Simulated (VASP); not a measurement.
# CoO (rocksalt type) (Fm-3m) in VASP: further runs, part 2 of 2

VASP 6.6.1. The steps go on from the part before.

### 4 Electric field gradients, PBE, collinear spin, ferromagnetic start (volume scaled by 1.04)

INCAR reads:

```
SYSTEM = CoO
PREC = Accurate
ENCUT = 520
EDIFF = 1E-8
ISMEAR = -1
SIGMA = 0.08
LREAL = .FALSE.
LASPH = .TRUE.
NELM = 150
ALGO = Normal
ISIF = 2
LWAVE = .FALSE.
LCHARG = .FALSE.
ISPIN = 2
MAGMOM = 2 0
LORBIT = 11
LMAXMIX = 4
GGA = PE
LEFG = .TRUE.
NBANDS = 18
```

KPOINTS reads:

```
regular mesh
0
G
  13 13 13
  0 0 0
```

POSCAR reads:

```
CoO
1.0
    0.0000000000      2.1517249684      2.1517249684
    2.1517249684      0.0000000000      2.1517249684
    2.1517249684      2.1517249684      0.0000000000
Co O
1 1
Direct
    0.0000000000      0.0000000000      0.0000000000
    0.5000000000      0.5000000000      0.5000000000
```

Potentials or basis: VASP PAW PBE potentials, release 64 (Co, O).

Launch:

```bash
$ cat potpaw_PBE.64/Co/POTCAR potpaw_PBE.64/O/POTCAR > POTCAR
$ mpirun -np 1 vasp_std > vasp.out
```

OUTCAR:

```text
SYSTEM = CoO
   PREC = Accurate
   ENCUT = 520
   EDIFF = 1E-8
   ISMEAR = -1
   LREAL = .FALSE.
   LASPH = .TRUE.
   NELM = 150
   ISIF = 2
   ISPIN = 2
   LORBIT = 11
   GGA = PE

 ion  position               nearest neighbor table
   1  0.000  0.000  0.000-   2 2.15   2 2.15   2 2.15   2 2.15   2 2.15   2 2.15
   2  0.500  0.500  0.500-   1 2.15   1 2.15   1 2.15   1 2.15   1 2.15   1 2.15

  LATTYP: Found a face centered cubic cell.
 ALAT       =     4.3034499368

  Lattice vectors:

 A1 = (   0.0000000000,   2.1517249684,   2.1517249684)
 A2 = (   2.1517249684,   0.0000000000,   2.1517249684)
 A3 = (   2.1517249684,   2.1517249684,   0.0000000000)

Analysis of symmetry for initial positions (statically):
=====================================================================
 Subroutine PRICEL returns:
 Original cell was already a primitive cell.

 Routine SETGRP: Setting up the symmetry group for a
 face centered cubic supercell.

 Subroutine GETGRP returns: Found 48 space group operations
 (whereof 48 operations were pure point group operations)
 out of a pool of 48 trial point group operations.

The static configuration has the point symmetry O_h .

Analysis of symmetry for dynamics (positions and initial velocities):
=====================================================================
 Subroutine PRICEL returns:
 Original cell was already a primitive cell.

 Routine SETGRP: Setting up the symmetry group for a
 face centered cubic supercell.

 Subroutine GETGRP returns: Found 48 space group operations
 (whereof 48 operations were pure point group operations)
[... 1191 lines left out ...]
  -------------------------------------------------------------------------------------
  Total       -0.8325748     -0.8325748     -0.8325748      0.0000000     -0.0000000     -0.0000000
  in kB      -66.9489159    -66.9489159    -66.9489159      0.0000000     -0.0000000     -0.0000000
  external PRESSURE =     -66.9489159 kB  Pullay stress =       0.0000000 kB

 VOLUME and BASIS-vectors are now :
 -----------------------------------------------------------------------------
  energy-cutoff  :      520.00
  volume of cell :       19.92
      direct lattice vectors                 reciprocal lattice vectors
     0.000000000  2.151724968  2.151724968    -0.232371705  0.232371705  0.232371705
     2.151724968  0.000000000  2.151724968     0.232371705 -0.232371705  0.232371705
     2.151724968  2.151724968  0.000000000     0.232371705  0.232371705 -0.232371705

 POSITION                                       TOTAL-FORCE (eV/Angst)
 -----------------------------------------------------------------------------------
      0.00000      0.00000      0.00000         0.000000      0.000000      0.000000
      2.15172      2.15172      2.15172        -0.000000      0.000000     -0.000000
 -----------------------------------------------------------------------------------
    total drift:                                0.000000     -0.000000     -0.000000

  FREE ENERGIE OF THE ION-ELECTRON SYSTEM (eV)
  ---------------------------------------------------
  free  energy   TOTEN  =       -13.0730419043 eV

  energy  without entropy=      -12.9907936463  energy(sigma->0) =      -13.03191778

 Electric field gradients (V/A^2)
---------------------------------------------------------------------
 ion       V_xx      V_yy      V_zz      V_xy      V_xz      V_yz
---------------------------------------------------------------------
   1       0.000     0.000    -0.000     0.001     0.001     0.001
   2      -0.000    -0.000     0.000    -0.002    -0.002    -0.002
---------------------------------------------------------------------

 Electric field gradients after diagonalization (V/A^2)
 (convention: |V_zz| > |V_xx| > |V_yy|)
----------------------------------------------------------------------
 ion       V_xx      V_yy      V_zz     asymmetry (V_yy - V_xx)/ V_zz
----------------------------------------------------------------------
   1      -0.001    -0.001     0.003       0.000
   2       0.002     0.002    -0.004       0.000
----------------------------------------------------------------------

           NMR quadrupolar parameters

 Cq : quadrupolar parameter    Cq=e*Q*V_zz/h
 eta: asymmetry parameters     (V_yy - V_xx)/ V_zz
 Q  : nuclear electric quadrupole moment in mb (millibarn)
----------------------------------------------------------------------
 ion       Cq(MHz)       eta       Q (mb)
----------------------------------------------------------------------
   1       0.000       0.000       1.000
   2      -0.000       0.000       1.000
----------------------------------------------------------------------

 total charge

# of ion       s       p       d       tot
------------------------------------------
    1        0.286   0.336   7.122   7.744
    2        1.556   3.409   0.000   4.965
--------------------------------------------------
tot          1.842   3.745   7.122  12.709

 magnetization (x)

# of ion       s       p       d       tot
------------------------------------------
    1        0.020   0.017   2.536   2.573
    2        0.028   0.271   0.000   0.298
--------------------------------------------------
tot          0.048   0.287   2.536   2.871
```

OSZICAR:

```text
N       E                     dE             d eps       ncg     rms          rms(c)
DAV:   1     0.789846402564E+02    0.78985E+02   -0.66149E+03  6240   0.964E+02
DAV:   2    -0.105821820145E+02   -0.89567E+02   -0.76954E+02  6428   0.222E+02
[... 12 lines left out ...]
DAV:  15    -0.130730415248E+02    0.14767E-06   -0.13877E-05  8554   0.666E-02    0.415E-03
DAV:  16    -0.130730420115E+02   -0.48662E-06   -0.26200E-06  8694   0.158E-02    0.410E-03
DAV:  17    -0.130730419768E+02    0.34641E-07   -0.16555E-07  9060   0.547E-03    0.175E-03
DAV:  18    -0.130730419164E+02    0.60452E-07   -0.61632E-08  7518   0.308E-03    0.354E-04
DAV:  19    -0.130730419014E+02    0.14976E-07   -0.55985E-09  3468   0.787E-04    0.123E-04
DAV:  20    -0.130730419043E+02   -0.29597E-08   -0.12675E-09  3346   0.268E-04
   1 F= -.13073042E+02 E0= -.13031918E+02  d E =-.822483E-01  mag=     2.9248
```

It took 40 s on 1 thread of Intel Xeon 6975P-C (Granite Rapids), shared host; peak memory 0.18 GiB.

Results:

```yaml
Free_energy: -13.0730 eV
Pressure: -6.7 GPa
Net_moment: 2.92 μB per cell
Site_moments: Co +2.57; O +0.30 μB
Valence_electrons_inside_the_program's_atomic_spheres: Co 7.74; O 4.96
```

Caveat: without QUAD_EFG the Cq values of the log hold for a quadrupole moment of 1 mb, not for the nuclei; a cell with one magnetic atom can't hold antiferromagnetic order, which such compounds often take.
